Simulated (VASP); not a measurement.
Wanted: the native input for a VASP 6.6.1 run.

| Quantity | Value |
| --- | --- |
| Task | single point |
| Functional | PBE |
| Potentials or basis | VASP PAW PBE potentials, release 64 (Cs_sv, Rb_sv) |
| Cutoff | 520 eV |
| k mesh | 12 × 12 × 2 |
| Occupations | gaussian, width 0.1 eV |
| Spin | no spin polarisation |
| Dipole correction | no |
| Further INCAR settings | ALGO = Fast; EDIFF = 1e-06; NBANDS = 36 |

The structure of Cs2Rb lies in POSCAR:

```
Cs2Rb
1.0
    5.4405059681      0.0000000000      0.0000000000
   -2.7202529840      4.7116163779      0.0000000000
    0.0000000000      0.0000000000     26.4510696053
Cs Rb
4 2
Direct
    0.3333333333      0.6666666667      0.7391760000
    0.3333333333      0.6666666667      0.0868770000
    0.6666666667      0.3333333333      0.9131230000
    0.6666666667      0.3333333333      0.2608240000
    0.3333333333      0.6666666667      0.4239880000
    0.6666666667      0.3333333333      0.5760120000
```

The input as run:

INCAR

```
PREC = Accurate
ENCUT = 520
EDIFF = 1E-6
ISMEAR = 0
SIGMA = 0.1
LREAL = F
LASPH = T
NELM = 60
ALGO = Fast
ISIF = 2
LWAVE = F
LCHARG = T
GGA = PE
LELF = T
LVHAR = T
NBANDS = 36
```

KPOINTS

```
regular mesh
0
Gamma
  12 12 2
```

Potentials or basis: VASP PAW PBE potentials, release 64 (Cs_sv, Rb_sv).

Run with:

```bash
$ cat potpaw_PBE.64/Cs_sv/POTCAR potpaw_PBE.64/Rb_sv/POTCAR > POTCAR
$ mpirun -np 1 vasp_std > vasp.out
```

Results of the run:

```
Pressure               : -0.1 GPa
Largest force          : 0.004 eV/Å
Band gap on the k mesh : zero (bands 27 and 28 overlap by 1.77 eV)
```

Caveat: spin-orbit coupling is left out, which moves the levels of the heavy elements.

It took 47 min on 1 thread of Intel Xeon 8259CL, with other jobs on the host, peak memory 1.1 GiB.
